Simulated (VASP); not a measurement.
# Zn2O (I4_1/amd) in VASP: a series of runs

Zn2O is run at these levels: PBE; tasks: single point, relaxation of cell and atoms.

All numbers are computed with VASP 6.6.1; they aren't measurements. Logs are shortened: lines on timing, memory, paths and dates and some standing lists are left out, and cuts for length are marked.

## Step 1: The cell of the first run

It takes space group I4_1/amd (No. 141, tetragonal). Conventional cell: a = 3.901 Å, b = 3.901 Å, c = 9.804 Å, α = 90.00°, β = 90.00°, γ = 90.00°. Within 2.6 Å of Zn (site symmetry 2mm) lie 3 O at 2.00 to 2.03 Å and 2 Zn at 2.52 Å. Within 2.6 Å of O (site symmetry -4m2) lie 6 Zn at 2.00 to 2.03 Å.

## Step 2: Single point, PBE

Contents of INCAR:

```
ALGO = Normal
EDIFF = 1E-6
ENCUT = 520
GGA = PE
ISIF = 2
ISMEAR = 0
LASPH = T
LCHARG = F
LREAL = F
LWAVE = F
NBANDS = 39
NELM = 60
PREC = Accurate
SIGMA = 0.1
```

Contents of KPOINTS:

```
k-points
0
Gamma
  6 6 6
```

Contents of POSCAR:

```
Zn2O
1.0
   -1.9502841423      1.9502841423      4.9022465865
    1.9502841423     -1.9502841423      4.9022465865
    1.9502841423      1.9502841423     -4.9022465865
Zn O
4 2
Direct
    0.2066000000      0.2066000000      0.0000000000
    0.9566000000      0.4566000000      0.5000000000
    0.5434000000      0.0434000000      0.5000000000
    0.7934000000      0.7934000000      0.0000000000
    0.0000000000      0.0000000000      0.0000000000
    0.7500000000      0.2500000000      0.5000000000
```

Potentials or basis: VASP PAW PBE potentials, release 64 (Zn, O).

Run with:

```bash
$ cat potpaw_PBE.64/Zn/POTCAR potpaw_PBE.64/O/POTCAR > POTCAR
$ mpirun -np 1 vasp_std > vasp.out
```

OUTCAR:

```text
EDIFF = 1E-6
   ENCUT = 520
   GGA = PE
   ISIF = 2
   ISMEAR = 0
   LASPH = T
   LREAL = F
   NELM = 60
   PREC = Accurate

 ion  position               nearest neighbor table
   1  0.207  0.207  0.000-   6 2.00   6 2.00   5 2.03   3 2.52   3 2.52   4 2.89   4 2.89   4 2.89
                             4 2.89
   2  0.957  0.457  0.500-   5 2.00   5 2.00   6 2.03   4 2.52   4 2.52   3 2.89   3 2.89   3 2.89
                             3 2.89
   3  0.543  0.043  0.500-   5 2.00   5 2.00   6 2.03   1 2.52   1 2.52   2 2.89   2 2.89   2 2.89
                             2 2.89
   4  0.793  0.793  0.000-   6 2.00   6 2.00   5 2.03   2 2.52   2 2.52   1 2.89   1 2.89   1 2.89
                             1 2.89
   5  0.000  0.000  0.000-   2 2.00   3 2.00   3 2.00   2 2.00   1 2.03   4 2.03
   6  0.750  0.250  0.500-   1 2.00   4 2.00   4 2.00   1 2.00   2 2.03   3 2.03

  LATTYP: Found a body centered tetragonal cell.
 ALAT       =     3.9005682846
 C/A-ratio  =     2.5136063408

  Lattice vectors:

 A1 = (  -1.9502841423,   1.9502841423,   4.9022465865)
 A2 = (   1.9502841423,  -1.9502841423,   4.9022465865)
 A3 = (   1.9502841423,   1.9502841423,  -4.9022465865)

Analysis of symmetry for initial positions (statically):
=====================================================================
 Subroutine PRICEL returns:
 Original cell was already a primitive cell.

 Routine SETGRP: Setting up the symmetry group for a
 body centered tetragonal supercell.

 Subroutine GETGRP returns: Found 16 space group operations
 (whereof  8 operations were pure point group operations)
 out of a pool of 16 trial point group operations.

The static configuration has the point symmetry D_2d.
 The point group associated with its full space group is D_4h.

Analysis of symmetry for dynamics (positions and initial velocities):
=====================================================================
 Subroutine PRICEL returns:
 Original cell was already a primitive cell.

 Routine SETGRP: Setting up the symmetry group for a
 body centered tetragonal supercell.

 Subroutine GETGRP returns: Found 16 space group operations
 (whereof  8 operations were pure point group operations)
 out of a pool of 16 trial point group operations.

The dynamic configuration has the point symmetry D_2d.
 The point group associated with its full space group is D_4h.

 Subroutine INISYM returns: Found 16 space group operations
 (whereof  8 operations are pure point group operations),
 and found     1 'primitive' translations

----------------------------------------------------------------------------------------

                                     Primitive cell

  volume of cell :      74.5849

  direct lattice vectors                    reciprocal lattice vectors
    -1.950284142  1.950284142  4.902246586     0.000000000  0.256372899  0.101994053
     1.950284142 -1.950284142  4.902246586     0.256372899  0.000000000  0.101994053
     1.950284142  1.950284142 -4.902246586     0.256372899  0.256372899  0.000000000

  length of vectors
     5.624876716  5.624876716  5.624876716     0.275916383  0.275916383  0.362566031

  position of ions in fractional coordinates (direct lattice)
     0.206600000  0.206600000  0.000000000
     0.956600000  0.456600000  0.500000000
     0.543400000  0.043400000  0.500000000
     0.793400000  0.793400000  0.000000000
     0.000000000  0.000000000  0.000000000
     0.750000000  0.250000000  0.500000000

  ion indices of the primitive-cell ions
   primitive index   ion index
                 1           1
                 2           2
                 3           3
                 4           4
                 5           5
                 6           6

----------------------------------------------------------------------------------------

 KPOINTS: k-points

Automatic generation of k-mesh.
 Grid dimensions read from file:
 generate k-points for:    6    6    6

 Generating k-lattice:

  Cartesian coordinates                     Fractional coordinates (reciprocal lattice)
     0.000000000  0.042728817  0.016999009     0.166666667  0.000000000 -0.000000000
     0.042728817  0.000000000  0.016999009     0.000000000  0.166666667 -0.000000000
     0.042728817  0.042728817  0.000000000     0.000000000  0.000000000  0.166666667

  Length of vectors
     0.045986064  0.045986064  0.060427672

  Shift w.r.t. Gamma in fractional coordinates (k-lattice)
     0.000000000  0.000000000  0.000000000

 Subroutine IBZKPT returns following result:
 ===========================================

 Found     30 irreducible k-points:

 Following reciprocal coordinates:
            Coordinates               Weight
  0.000000  0.000000  0.000000      1.000000
  0.166667  0.000000  0.000000      8.000000
  0.333333  0.000000  0.000000      8.000000
  0.500000  0.000000 -0.000000      4.000000
  0.166667  0.166667  0.000000      8.000000
  0.333333  0.166667  0.000000     16.000000
[... 16 lines left out ...]
 -0.333333 -0.333333  0.166667      8.000000
 -0.166667 -0.333333  0.166667      8.000000
 [... further k-points ...]
   k-points           NKPTS =     30   k-points in BZ     NKDIM =     30   number of bands    NBANDS=     39
   number of dos      NEDOS =    301   number of ions     NIONS =      6
   total plane-waves  NPLWV =  74088
   dimension x,y,z NGX =    42 NGY =   42 NGZ =   42
   dimension x,y,z NGXF=    84 NGYF=   84 NGZF=   84
   ions per type =               4   2
   NGX,Y,Z   is equivalent  to a cutoff of  12.41, 12.41, 12.41 a.u.
   NGXF,Y,Z  is equivalent  to a cutoff of  24.83, 24.83, 24.83 a.u.
 SYSTEM =  unknown system
   PREC   = accura    normal or accurate (medium, high low for compatibility)
   ISTART =      0    job   : 0-new  1-cont  2-samecut
   ICHARG =      2    charge: 1-file 2-atom 10-const
   ISPIN  =      1    spin polarized calculation?
   LNONCOLLINEAR =      F non collinear calculations
   LSORBIT =      F    spin-orbit coupling
   LASPH  =      T    aspherical Exc in radial PAW
   ENCUT  =  520.0 eV  38.22 Ry    6.18 a.u.  10.46 10.46 10.46*2*pi/ulx,y,z
   NELM   =     60;   NELMIN=  2; NELMDL= -5     # of ELM steps
   EDIFF  = 0.1E-05   stopping-criterion for ELM
   LREAL  =      F    real-space projection
   EDIFFG = 0.1E-04   stopping-criterion for IOM
   NSW    =      0    number of steps for IOM
   IBRION =     -1    ionic relax: 0-MD 1-quasi-New 2-CG
   NFREE  =      0    steps in history (QN), initial steepest desc. (CG)
   ISIF   =      2    stress and relaxation
   ISYM   =      2    0-nonsym 1-usesym 2-fastsym
   POTIM  = 0.5000    time-step for ionic-motion
   TEBEG  =    0.0;   TEEND  =   0.0 temperature during run
   PSTRESS=    0.0 pullay stress
   NELECT =      60.0000    total number of electrons
   NUPDOWN=      -1.0000    fix difference up-down
   EMIN   =  10.00;   EMAX   =-10.00  energy-range for DOS
   EFERMI =   0.00;   METHOD = LEGACY
   ISMEAR =     0;   SIGMA  =   0.10  broadening in eV -4-tet -1-fermi 0-gaus
   EFERMI_NEDOS =   21; number of points for ismear=-14 and -15
   IALGO  =     38    algorithm
   IMIX   =      4    mixing-type and parameters
     AMIX     =   0.40;   BMIX     =  1.00
     AMIX_MAG =   1.60;   BMIX_MAG =  1.00
  volume/ion in A,a.u.               =      12.43        83.89
  Fermi-wavevector in a.u.,A,eV,Ry     =   1.522562  2.877225 31.540952  2.318195
  Thomas-Fermi vector in A             =   2.631124
   LORBIT       =      0    0 simple, 1 ext, 2 COOP (PROOUT), +10 PAW based schemes
   GGA     = PE    functional components
   LHFCALC =     F    Hartree Fock is set to
   AEXX    =    0.0000 exact exchange contribution
   IVDW    =     0    specifies the selected vdW correction
   LEPSILON=     F    determine dielectric tensor
   LRPA    =     F    only Hartree local field effects (RPA)
 non-spin polarized calculation
 Gauss-broadening in eV      SIGMA  =   0.10
  energy-cutoff  :      520.00
  volume of cell :       74.58
 maximum number of plane-waves:      2027
 NGX is ok and might be reduce to    42

 number of electron      59.9999991 magnetization

 Free energy of the ion-electron system (eV)
  ---------------------------------------------------
  ext. energy  EPLUGINS =         0.00000000
  ---------------------------------------------------
  free energy    TOTEN  =       -14.67641738 eV

  energy without entropy =      -14.67113407  energy(sigma->0) =      -14.67377572

 E-fermi :   4.4419     XC(G=0): -11.4988

 val. band max:        4.4070511986   @ k =  -0.3333   0.3333   0.3333
 cond. band min:       4.4778044041   @ k =  -0.1667   0.5000   0.1667
 fundamental gap:      0.0707532056
 Fermi energy:         4.4418606271

 k-point     1 :       0.0000    0.0000    0.0000
  band No.  band energies     occupation
      1     -17.8132      2.00000
      2     -17.1633      2.00000
      3      -5.6314      2.00000
      4      -5.3865      2.00000
      5      -4.5972      2.00000
      6      -4.5972      2.00000
[... 31 lines left out ...]
     38      10.8530      0.00000
     39      12.2484      0.00000

 k-point     2 :       0.1667    0.0000    0.0000
  band No.  band energies     occupation
      1     -17.7422      2.00000
      2     -17.1557      2.00000
      3      -5.8422      2.00000
      4      -5.4268      2.00000
      5      -4.7118      2.00000
      6      -4.6039      2.00000
[... 31 lines left out ...]
     38      12.1834      0.00000
     39      13.5986      0.00000

 k-point     3 :       0.3333    0.0000    0.0000
  band No.  band energies     occupation
      1     -17.5825      2.00000
      2     -17.1535      2.00000
      3      -6.1499      2.00000
      4      -5.5328      2.00000
      5      -5.3182      2.00000
      6      -4.8936      2.00000
[... 832 lines left out ...]
 k-point    23 :      -0.3333   -0.3333    0.1667
  band No.  band energies     occupation
      1     -17.5539      2.00000
      2     -17.2717      2.00000
      3      -5.8894      2.00000
      4      -5.7077      2.00000
      5      -4.8777      2.00000
      6      -4.7285      2.00000
[... 31 lines left out ...]
     38      11.8022      0.00000
     39      12.1613      0.00000

 k-point    24 :      -0.1667   -0.3333    0.1667
  band No.  band energies     occupation
      1     -17.6668      2.00000
      2     -17.2367      2.00000
      3      -5.8367      2.00000
      4      -5.5389      2.00000
      5      -4.7010      2.00000
      6      -4.6122      2.00000
[... 31 lines left out ...]
     38      12.2310      0.00000
     39      12.8692      0.00000

 [... further k-points ...]
[... 5 lines left out ...]
  --------------------------------------------------------------------------------------
  -------------------------------------------------------------------------------------
  Total       12.1609254     12.1609254     13.8125766      0.0000000      0.0000000     -0.0000000
  in kB      261.2319452    261.2319452    296.7114871      0.0000000      0.0000000     -0.0000000
  external PRESSURE =     273.0584591 kB  Pullay stress =       0.0000000 kB

 VOLUME and BASIS-vectors are now :
 -----------------------------------------------------------------------------
  energy-cutoff  :      520.00
  volume of cell :       74.58
      direct lattice vectors                 reciprocal lattice vectors
    -1.950284142  1.950284142  4.902246586     0.000000000  0.256372899  0.101994053
     1.950284142 -1.950284142  4.902246586     0.256372899  0.000000000  0.101994053
     1.950284142  1.950284142 -4.902246586     0.256372899  0.256372899  0.000000000

 POSITION                                       TOTAL-FORCE (eV/Angst)
 -----------------------------------------------------------------------------------
      0.00000      0.00000      2.02561         0.000000     -0.000000      1.749488
      0.00000      1.95028      4.47673        -0.000000      0.000000      1.749488
     -0.00000      1.95028      0.42552        -0.000000      0.000000     -1.749488
      0.00000      0.00000      7.77888         0.000000     -0.000000     -1.749488
      0.00000      0.00000      0.00000        -0.000000     -0.000000      0.000000
      0.00000      1.95028      2.45112        -0.000000     -0.000000     -0.000000
 -----------------------------------------------------------------------------------
    total drift:                               -0.000000     -0.000000      0.000000

  FREE ENERGIE OF THE ION-ELECTRON SYSTEM (eV)
  ---------------------------------------------------
  free  energy   TOTEN  =       -14.6764173847 eV

  energy  without entropy=      -14.6711340651  energy(sigma->0) =      -14.67377572
```

Run time: 76 s. Hardware: 1 thread of Intel Xeon 6975P-C (Granite Rapids), shared host; peak memory 0.27 GiB.

What came out:

* Free energy: -14.6764 eV
* Pressure: 27.3 GPa
* Largest force: 1.749 eV/Å
* Band gap on the k mesh: zero (bands 30 and 31 overlap by 1.06 eV)

Forces on the atoms (eV/Å):
```
Zn   0.000  0.000  1.749
Zn   0.000  0.000  1.749
Zn   0.000  0.000 -1.749
Zn   0.000  0.000 -1.749
O    0.000  0.000  0.000
O    0.000  0.000  0.000
```

Stress tensor (GPa, compression positive):
```
26.12  0.00  0.00
 0.00 26.12  0.00
 0.00  0.00 29.67
```

Caveat: the cell stands under pressure; forces of over 1 eV/Å act on the atoms, so gaps and moduli don't describe the material at rest.

## Step 3: Single point, PBE

This run uses another cell than the first one, of 13.06 Å³/atom.

Contents of INCAR:

```
PREC = Accurate
ENCUT = 520
EDIFF = 1E-6
ISMEAR = 0
SIGMA = 0.1
LREAL = F
LASPH = T
NELM = 80
ALGO = Normal
ISIF = 2
LWAVE = F
LCHARG = T
GGA = PE
LELF = T
LVHAR = T
NBANDS = 39
```

Contents of KPOINTS:

```
regular mesh
0
Gamma
  6 6 6
```

Contents of POSCAR:

```
Zn2O
1.0
   -2.4865343453      2.4865343453      3.1682373788
    2.4865343453     -2.4865343453      3.1682373788
    2.4865343453      2.4865343453     -3.1682373788
Zn O
4 2
Direct
    0.3010549906      0.3010549906      0.0000000000
    1.0510549906      0.5510549906      0.5000000000
    0.4489450094     -0.0510549906      0.5000000000
    0.6989450094      0.6989450094      0.0000000000
    0.0000000000      0.0000000000      0.0000000000
    0.7500000000      0.2500000000      0.5000000000
```

Potentials or basis: VASP PAW PBE potentials, release 64 (Zn, O).

Run with:

```bash
$ cat potpaw_PBE.64/Zn/POTCAR potpaw_PBE.64/O/POTCAR > POTCAR
$ mpirun -np 1 vasp_std > vasp.out
```

OUTCAR:

```text
PREC = Accurate
   ENCUT = 520
   EDIFF = 1E-6
   ISMEAR = 0
   LREAL = F
   LASPH = T
   NELM = 80
   ISIF = 2
   GGA = PE

 ion  position               nearest neighbor table
   1  0.301  0.301  0.000-   5 1.91   6 2.51   6 2.51   4 2.52   3 2.66   3 2.66   2 2.95   2 2.95
                             2 2.95   2 2.95
   2  0.051  0.551  0.500-   6 1.91   5 2.51   5 2.51   3 2.52   4 2.66   4 2.66   1 2.95   1 2.95
                             1 2.95   1 2.95
   3  0.449  0.949  0.500-   6 1.91   5 2.51   5 2.51   2 2.52   1 2.66   1 2.66   4 2.95   4 2.95
                             4 2.95   4 2.95
[... 1222 lines left out ...]
  Total        0.1599941      0.1599941      0.8750225      0.0000000      0.0000000      0.0000000
  in kB        3.2715083      3.2715083     17.8921762      0.0000000      0.0000000      0.0000000
  external PRESSURE =       8.1450642 kB  Pullay stress =       0.0000000 kB

 VOLUME and BASIS-vectors are now :
 -----------------------------------------------------------------------------
  energy-cutoff  :      520.00
  volume of cell :       78.35
      direct lattice vectors                 reciprocal lattice vectors
    -2.486534345  2.486534345  3.168237379     0.000000000  0.201083086  0.157816458
     2.486534345 -2.486534345  3.168237379     0.201083086  0.000000000  0.157816458
     2.486534345  2.486534345 -3.168237379     0.201083086  0.201083086  0.000000000

 POSITION                                       TOTAL-FORCE (eV/Angst)
 -----------------------------------------------------------------------------------
      0.00000      0.00000      1.90763         0.000000      0.000000      0.084992
      2.48653      0.00000      0.32351        -0.000000     -0.000000      0.084992
      2.48653     -0.00000      2.84473        -0.000000     -0.000000     -0.084992
      0.00000      0.00000      4.42885        -0.000000     -0.000000     -0.084992
      0.00000      0.00000      0.00000         0.000000      0.000000      0.000000
      0.00000      2.48653      1.58412         0.000000      0.000000      0.000000
 -----------------------------------------------------------------------------------
    total drift:                               -0.000000     -0.000000      0.000000

  FREE ENERGIE OF THE ION-ELECTRON SYSTEM (eV)
  ---------------------------------------------------
  free  energy   TOTEN  =       -18.0230263622 eV

  energy  without entropy=      -18.0216666774  energy(sigma->0) =      -18.02234652
```

OSZICAR:

```text
N       E                     dE             d eps       ncg     rms          rms(c)
DAV:   1     0.499422661694E+03    0.49942E+03   -0.28796E+04  2340   0.232E+03
DAV:   2     0.429720410105E+02   -0.45645E+03   -0.42968E+03  2354   0.480E+02
DAV:   3    -0.203328358154E+02   -0.63305E+02   -0.61938E+02  2606   0.161E+02
DAV:   4    -0.227194390733E+02   -0.23866E+01   -0.23804E+01  2564   0.328E+01
DAV:   5    -0.227340942077E+02   -0.14655E-01   -0.14653E-01  2572   0.258E+00    0.146E+01
DAV:   6    -0.178447125443E+02    0.48894E+01   -0.14491E+01  4042   0.730E+01    0.906E+00
DAV:   7    -0.181136857303E+02   -0.26897E+00   -0.55560E+00  2415   0.173E+01    0.540E+00
DAV:   8    -0.180759172318E+02    0.37768E-01   -0.10749E+00  2733   0.580E+00    0.212E+00
DAV:   9    -0.180218919256E+02    0.54025E-01   -0.18285E-01  3334   0.411E+00    0.462E-01
DAV:  10    -0.180231294727E+02   -0.12375E-02   -0.32332E-02  2473   0.116E+00    0.172E-01
DAV:  11    -0.180230489585E+02    0.80514E-04   -0.10973E-03  3159   0.367E-01    0.771E-02
DAV:  12    -0.180230396077E+02    0.93507E-05   -0.33168E-04  2581   0.295E-01    0.275E-02
DAV:  13    -0.180230259688E+02    0.13639E-04   -0.86529E-05  3264   0.816E-02    0.778E-03
DAV:  14    -0.180230266047E+02   -0.63598E-06   -0.12654E-05  2417   0.249E-02    0.443E-03
DAV:  15    -0.180230263622E+02    0.24255E-06   -0.14098E-06  1590   0.146E-02
   1 F= -.18023026E+02 E0= -.18022347E+02  d E =-.135968E-02
```

Wall time 48 s (1 thread of Intel Xeon 6975P-C (Granite Rapids), shared host); peak memory 0.22 GiB.

Results:

| Quantity | Value |
| --- | --- |
| Free energy | -18.0230 eV |
| Pressure | 0.8 GPa |
| Largest force | 0.085 eV/Å |
| Band gap on the k mesh | zero (bands 30 and 31 overlap by 0.83 eV) |

Forces in eV/Å, atoms in the order of the input:
```
Zn   0.000  0.000  0.085
Zn   0.000  0.000  0.085
Zn   0.000  0.000 -0.085
Zn   0.000  0.000 -0.085
O    0.000  0.000  0.000
O    0.000  0.000  0.000
```

(Continued in part 2 of 2.)

The gap in the log of VASP goes by the Fermi energy; the results here count the filled bands.